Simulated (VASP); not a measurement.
# Cr (P6_3/mmc) in VASP: single point with PBE+D3(BJ)

Aim: the single point of Cr with PBE+D3(BJ).

Program: VASP 6.6.1. These are calculated values, not measurements. Logs are shortened: lines on timing, memory, paths and dates and some standing lists are left out, and cuts for length are marked.

## (1) The cell of the first run

The structure is hexagonal, space group P6_3/mmc (No. 194). Conventional cell: a = 2.678 Å, b = 2.678 Å, c = 7.467 Å, α = 90.00°, β = 90.00°, γ = 120.00°. Within 3.2 Å of Cr (site symmetry -3m) lie 12 Cr at 2.42 to 2.68 Å. Within 3.2 Å of Cr (site symmetry -6m2) lie 12 Cr at 2.42 to 2.68 Å.

## (2) Single point, PBE+D3(BJ)

INCAR reads:

```
  PREC = Accurate
  ENCUT = 520
  EDIFF = 1E-6
  ISMEAR = 0
  SIGMA = 0.1
  LREAL = False
  LASPH = True
  NELM = 80
  ALGO = Normal
  ISIF = 2
  LWAVE = False
  LCHARG = True
  GGA = PE
  IVDW = 12
  LELF = True
  LVHAR = True
  NBANDS = 32
```

KPOINTS reads:

```
regular mesh
0
Gamma
  18 18 6
```

POSCAR reads:

```
Cr
1.0
    2.6776297567      0.0000000000      0.0000000000
   -1.3388148783      2.3188953912      0.0000000000
    0.0000000000      0.0000000000      7.4669492125
Cr
4
Direct
    0.0000000000      0.0000000000      0.0000000000
    0.3333333333      0.6666666667      0.2500000000
    0.0000000000      0.0000000000      0.5000000000
    0.6666666667      0.3333333333      0.7500000000
```

Potentials or basis: VASP PAW PBE potentials, release 64 (Cr_pv).

Launch:

```bash
cat potpaw_PBE.64/Cr_pv/POTCAR > POTCAR
mpirun -np 1 vasp_std > vasp.out
```

OUTCAR:

```text
PREC = Accurate
   ENCUT = 520
   EDIFF = 1E-6
   ISMEAR = 0
   LREAL = False
   LASPH = True
   NELM = 80
   ISIF = 2
   GGA = PE
   IVDW = 12
 IVDW          = 12

 ion  position               nearest neighbor table
   1  0.000  0.000  0.000-   2 2.42   4 2.42   2 2.42   4 2.42   4 2.42   2 2.42
   2  0.333  0.667  0.250-   1 2.42   3 2.42   1 2.42   3 2.42   1 2.42   3 2.42
   3  0.000  0.000  0.500-   2 2.42   4 2.42   2 2.42   4 2.42   4 2.42   2 2.42
   4  0.667  0.333  0.750-   1 2.42   3 2.42   1 2.42   3 2.42   1 2.42   3 2.42

  LATTYP: Found a hexagonal cell.
 ALAT       =     2.6776297567
 C/A-ratio  =     2.7886414071

  Lattice vectors:

 A1 = (   2.6776297567,   0.0000000000,   0.0000000000)
 A2 = (  -1.3388148783,   2.3188953912,   0.0000000000)
 A3 = (   0.0000000000,   0.0000000000,   7.4669492125)

Analysis of symmetry for initial positions (statically):
=====================================================================
 Subroutine PRICEL returns:
 Original cell was already a primitive cell.

 Routine SETGRP: Setting up the symmetry group for a
 hexagonal supercell.

 Subroutine GETGRP returns: Found 24 space group operations
 (whereof 12 operations were pure point group operations)
 out of a pool of 24 trial point group operations.

The static configuration has the point symmetry D_3d.
 The point group associated with its full space group is D_6h.

Analysis of symmetry for dynamics (positions and initial velocities):
=====================================================================
 Subroutine PRICEL returns:
 Original cell was already a primitive cell.

 Routine SETGRP: Setting up the symmetry group for a
 hexagonal supercell.

 Subroutine GETGRP returns: Found 24 space group operations
 (whereof 12 operations were pure point group operations)
 out of a pool of 24 trial point group operations.

The dynamic configuration has the point symmetry D_3d.
 The point group associated with its full space group is D_6h.

 Subroutine INISYM returns: Found 24 space group operations
 (whereof 12 operations are pure point group operations),
 and found     1 'primitive' translations

----------------------------------------------------------------------------------------

                                     Primitive cell

  volume of cell :      46.3634

  direct lattice vectors                    reciprocal lattice vectors
     2.677629757  0.000000000  0.000000000     0.373464628  0.215619903  0.000000000
    -1.338814878  2.318895391  0.000000000     0.000000000  0.431239807  0.000000000
     0.000000000  0.000000000  7.466949213     0.000000000  0.000000000  0.133923504

  length of vectors
     2.677629757  2.677629757  7.466949213     0.431239807  0.431239807  0.133923504

  position of ions in fractional coordinates (direct lattice)
     0.000000000  0.000000000  0.000000000
     0.333333333  0.666666667  0.250000000
     0.000000000  0.000000000  0.500000000
     0.666666667  0.333333333  0.750000000

  ion indices of the primitive-cell ions
   primitive index   ion index
                 1           1
                 2           2
                 3           3
                 4           4

----------------------------------------------------------------------------------------

 KPOINTS: regular mesh

Automatic generation of k-mesh.
 Grid dimensions read from file:
 generate k-points for:   18   18    6

 Generating k-lattice:

  Cartesian coordinates                     Fractional coordinates (reciprocal lattice)
     0.020748035  0.011978884  0.000000000     0.055555556  0.000000000  0.000000000
     0.000000000  0.023957767  0.000000000     0.000000000  0.055555556  0.000000000
     0.000000000  0.000000000  0.022320584     0.000000000  0.000000000  0.166666667

  Length of vectors
     0.023957767  0.023957767  0.022320584

  Shift w.r.t. Gamma in fractional coordinates (k-lattice)
     0.000000000  0.000000000  0.000000000

 Subroutine IBZKPT returns following result:
 ===========================================

 Found    148 irreducible k-points:

 Following reciprocal coordinates:
            Coordinates               Weight
  0.000000  0.000000  0.000000      1.000000
  0.055556  0.000000  0.000000      6.000000
  0.111111  0.000000  0.000000      6.000000
  0.166667  0.000000  0.000000      6.000000
  0.222222  0.000000  0.000000      6.000000
  0.277778  0.000000  0.000000      6.000000
[... 16 lines left out ...]
  0.333333  0.111111  0.000000     12.000000
  0.388889  0.111111  0.000000     12.000000
 [... further k-points ...]
   k-points           NKPTS =    148   k-points in BZ     NKDIM =    148   number of bands    NBANDS=     32
   number of dos      NEDOS =    301   number of ions     NIONS =      4
   total plane-waves  NPLWV =  22400
   dimension x,y,z NGX =    20 NGY =   20 NGZ =   56
   dimension x,y,z NGXF=    40 NGYF=   40 NGZF=  112
   ions per type =               4
   NGX,Y,Z   is equivalent  to a cutoff of  12.42, 12.42, 12.47 a.u.
   NGXF,Y,Z  is equivalent  to a cutoff of  24.83, 24.83, 24.94 a.u.
 SYSTEM =  unknown system
   PREC   = accura    normal or accurate (medium, high low for compatibility)
   ISTART =      0    job   : 0-new  1-cont  2-samecut
   ICHARG =      2    charge: 1-file 2-atom 10-const
   ISPIN  =      1    spin polarized calculation?
   LNONCOLLINEAR =      F non collinear calculations
   LSORBIT =      F    spin-orbit coupling
   LASPH  =      T    aspherical Exc in radial PAW
   ENCUT  =  520.0 eV  38.22 Ry    6.18 a.u.   4.98  4.98 13.88*2*pi/ulx,y,z
   NELM   =     80;   NELMIN=  2; NELMDL= -5     # of ELM steps
   EDIFF  = 0.1E-05   stopping-criterion for ELM
   LREAL  =      F    real-space projection
   EDIFFG = 0.1E-04   stopping-criterion for IOM
   NSW    =      0    number of steps for IOM
   IBRION =     -1    ionic relax: 0-MD 1-quasi-New 2-CG
   NFREE  =      0    steps in history (QN), initial steepest desc. (CG)
   ISIF   =      2    stress and relaxation
   ISYM   =      2    0-nonsym 1-usesym 2-fastsym
   POTIM  = 0.5000    time-step for ionic-motion
   TEBEG  =    0.0;   TEEND  =   0.0 temperature during run
   PSTRESS=    0.0 pullay stress
   NELECT =      48.0000    total number of electrons
   NUPDOWN=      -1.0000    fix difference up-down
   EMIN   =  10.00;   EMAX   =-10.00  energy-range for DOS
   EFERMI =   0.00;   METHOD = LEGACY
   ISMEAR =     0;   SIGMA  =   0.10  broadening in eV -4-tet -1-fermi 0-gaus
   EFERMI_NEDOS =   21; number of points for ismear=-14 and -15
   IALGO  =     38    algorithm
   IMIX   =      4    mixing-type and parameters
     AMIX     =   0.40;   BMIX     =  1.00
     AMIX_MAG =   1.60;   BMIX_MAG =  1.00
  volume/ion in A,a.u.               =      11.59        78.22
  Fermi-wavevector in a.u.,A,eV,Ry     =   1.656140  3.129650 37.318039  2.742798
  Thomas-Fermi vector in A             =   2.744115
   LORBIT       =      0    0 simple, 1 ext, 2 COOP (PROOUT), +10 PAW based schemes
   GGA     = PE    functional components
   LHFCALC =     F    Hartree Fock is set to
   AEXX    =    0.0000 exact exchange contribution
   IVDW    =    12    specifies the selected vdW correction
   LEPSILON=     F    determine dielectric tensor
   LRPA    =     F    only Hartree local field effects (RPA)
 non-spin polarized calculation
 Gauss-broadening in eV      SIGMA  =   0.10
  energy-cutoff  :      520.00
  volume of cell :       46.36
 maximum number of plane-waves:      1277
 NGX is ok and might be reduce to    20
   NGX =  9   NGY =  9   NGZ = 27

 number of electron      48.0000010 magnetization

 Free energy of the ion-electron system (eV)
  ---------------------------------------------------
  ext. energy  EPLUGINS =         0.00000000
  ---------------------------------------------------
  free energy    TOTEN  =       -36.47525951 eV

  energy without entropy =      -36.45047423  energy(sigma->0) =      -36.46286687

 E-fermi :  10.8585     XC(G=0): -13.6136

 val. band max:       10.8562966959   @ k =   0.1111   0.0556   0.0000
 cond. band min:      10.8592458512   @ k =   0.0556   0.0556   0.0000
 fundamental gap:      0.0029491553
 Fermi energy:        10.8584660648

 k-point     1 :       0.0000    0.0000    0.0000
  band No.  band energies     occupation
      1     -32.5746      2.00000
      2     -32.0071      2.00000
      3     -31.9852      2.00000
      4     -31.9338      2.00000
      5     -31.9338      2.00000
      6     -31.8440      2.00000
[... 24 lines left out ...]
     31      11.8014      0.00000
     32      12.8584      0.00000

 k-point     2 :       0.0556    0.0000    0.0000
  band No.  band energies     occupation
      1     -32.5650      2.00000
      2     -32.0338      2.00000
      3     -32.0059      2.00000
      4     -31.9456      2.00000
      5     -31.9397      2.00000
      6     -31.8471      2.00000
[... 24 lines left out ...]
     31      12.0384      0.00000
     32      12.8133      0.00000

 k-point     3 :       0.1111    0.0000    0.0000
  band No.  band energies     occupation
      1     -32.5369      2.00000
      2     -32.0955      2.00000
      3     -32.0615      2.00000
      4     -31.9760      2.00000
      5     -31.9560      2.00000
      6     -31.8560      2.00000
[... 24 lines left out ...]
     31      12.1274      0.00000
     32      12.4962      0.00000

 k-point     4 :       0.1667    0.0000    0.0000
  band No.  band energies     occupation
      1     -32.4926      2.00000
      2     -32.1718      2.00000
      3     -32.1389      2.00000
      4     -32.0195      2.00000
      5     -31.9804      2.00000
      6     -31.8696      2.00000
[... 654 lines left out ...]
     31      12.7784      0.00000
     32      13.2695      0.00000

 k-point    23 :       0.3333    0.1111    0.0000
  band No.  band energies     occupation
      1     -32.4801      2.00000
      2     -32.4467      2.00000
      3     -32.2169      2.00000
      4     -32.1704      2.00000
      5     -32.1563      2.00000
      6     -32.0813      2.00000
[... 24 lines left out ...]
     31      13.1732      0.00000
     32      13.3704      0.00000

 k-point    24 :       0.3889    0.1111    0.0000
  band No.  band energies     occupation
      1     -32.5121      2.00000
      2     -32.4832      2.00000
      3     -32.2356      2.00000
      4     -32.1888      2.00000
      5     -32.1046      2.00000
      6     -32.1017      2.00000
[... 24 lines left out ...]
     31      13.3706      0.00000
     32      13.3964      0.00000

 [... further k-points ...]

------------------------ aborting loop because EDIFF is reached ----------------------------------------

 Edisp (eV)   -1.97386

 E8    (eV) :    -0.8778

  FORCE on cell =-STRESS in cart. coord.  units (eV):
  Direction    XX          YY          ZZ          XY          YZ          ZX
  --------------------------------------------------------------------------------------
  -------------------------------------------------------------------------------------
  Total      -0.10201    -0.10201    -0.19367    -0.00000    -0.00000     0.00000
  in kB      -3.52523    -3.52523    -6.69273    -0.00000    -0.00000     0.00000
  external pressure =       -4.58 kB  Pullay stress =        0.00 kB

 VOLUME and BASIS-vectors are now :
 -----------------------------------------------------------------------------
  energy-cutoff  :      520.00
  volume of cell :       46.36
      direct lattice vectors                 reciprocal lattice vectors
     2.677629757  0.000000000  0.000000000     0.373464628  0.215619903  0.000000000
    -1.338814878  2.318895391  0.000000000     0.000000000  0.431239807  0.000000000
     0.000000000  0.000000000  7.466949213     0.000000000  0.000000000  0.133923504

 POSITION                                       TOTAL-FORCE (eV/Angst)
 -----------------------------------------------------------------------------------
      0.00000      0.00000      0.00000        -0.000000      0.000000     -0.000000
     -0.00000      1.54593      1.86674        -0.000000      0.000000      0.000000
      0.00000      0.00000      3.73347        -0.000000      0.000000     -0.000000
      1.33881      0.77297      5.60021         0.000000     -0.000000     -0.000000
 -----------------------------------------------------------------------------------
    total drift:                                0.000000     -0.000000      0.000000

  FREE ENERGIE OF THE ION-ELECTRON SYSTEM (eV)
  ---------------------------------------------------
  free  energy   TOTEN  =       -38.4491151848 eV

  energy  without entropy=      -38.4243299070  energy(sigma->0) =      -38.43672255
```

Wall time 1.9 min (1 thread of AMD EPYC 9R45 (Zen 5), shared host); peak memory 0.25 GiB.

What came out:

```
Free energy                : -38.4491 eV
Pressure                   : -0.5 GPa
Band gap on the k mesh     : zero (band 24 reaches 11.49 eV, above the bottom of band 25 at 10.48 eV)
Dispersion energy per atom : -0.493 eV
```

Caveat: the run has no spin polarisation; pairwise dispersion overbinds metals, which lowers pressure and volume. Spin polarisation is off, so any magnetic state and its effect on volume and gap are missing.
